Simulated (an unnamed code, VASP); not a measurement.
Given: the input of a run of VASP 6.6.1 on C.

POSCAR

```
C
1.0
    4.2551700000      0.0000000000      0.0000000000
    0.0000000000      4.2551700000      0.0000000000
    0.0000000000      0.0000000000      1.2822900000
C
1
Direct
    0.5000000000      0.5000000000      0.5000000000
```

INCAR.step1

```
PREC = Accurate
ENCUT = 600
EDIFF = 1E-5
ISMEAR = -1
SIGMA = 0.05
LREAL = F
LASPH = T
NELM = 100
ALGO = Normal
LWAVE = T
LCHARG = F
GGA = PE
NBANDS = 8
```

File INCAR.step2:

```
PREC = Accurate
ENCUT = 600
EDIFF = 1E-6
ISMEAR = -1
SIGMA = 0.05
LREAL = F
LASPH = T
NELM = 100
ALGO = Normal
ISIF = 3
LWAVE = F
LCHARG = F
GGA = PE
LHFCALC = T
AEXX = 0.25
PRECFOCK = Normal
IBRION = 2
NSW = 60
EDIFFG = -0.01
ISTART = 1
```

The input KPOINTS:

```
regular mesh
0
Gamma
  3 3 10
```

Potentials or basis: VASP PAW PBE potentials, release 64 (C).

The run is started by

```sh
$ cat potpaw_PBE.64/C/POTCAR > POTCAR
$ cp INCAR.step1 INCAR
$ mpirun -np 1 vasp_std > vasp.out
$ cp INCAR.step2 INCAR
$ mpirun -np 1 vasp_std > vasp.out
```

Translate it to the unnamed code. Potentials there: unnamed-code PAW.

As run (the cutoff follows the program's own potentials):

The input input:

```
crystal:
  lattice:
    - [4.25517, 0.0, 0.0]
    - [0.0, 4.25517, 0.0]
    - [0.0, 0.0, 1.28229]
  atoms:
    - { symbol: C, position: [0.5, 0.5, 0.5] }
hamiltonian:
  xc: pbe0
  pseudopotentials: { kind: paw }
kpoints:
  mp_grid: { grid: [3, 3, 10] }
scf:
  occupations: { method: fermi_dirac, width: 0.05 }
output:
  forces: true
  stress: true
  eigenvalues: true
relax:
  f_tol: 0.01
  max_steps: 40
  cell: { stress_tol: 0.05 }
```

Both were run:

|  | VASP | unnamed code | unnamed code less VASP |
| --- | --- | --- | --- |
| relaxed volume (Å³/atom) | 20.43 | 23.39 | +2.960 |
| relaxed length of the cell vector where the two differ most in proportion (Å) | 4.012 | 4.292 | +0.2798 |

One of these differences is far larger than is usual between the two programs; its cause wasn't traced.

The k mesh is coarse, so the values compare programs but aren't converged. Noted on the unnamed code's run: odd divisions of the mesh miss points on the zone boundary, where band edges often lie, so the gap on the mesh can be too wide; the plane-wave basis is chosen anew once the cell has moved, so the energies of steps on either side of that aren't comparable.

Time and hardware:

|  | VASP | unnamed code |
| --- | --- | --- |
| wall time | not given | 47 s |
| run on | 1 core | 2 threads |
| processor | Intel Xeon 8259CL | AMD EPYC 7R13 (Zen 3) |
| GPUs | none | 1 NVIDIA H100 GPU |
| launch command | `mpirun -np 1 vasp_std > vasp.out` | not recorded |

Each run was timed once on a host shared with other jobs, which can slow it. The unnamed code's time covers its whole relaxation, of 6 steps. The unnamed code was a development build. These times show the scale of the cost.
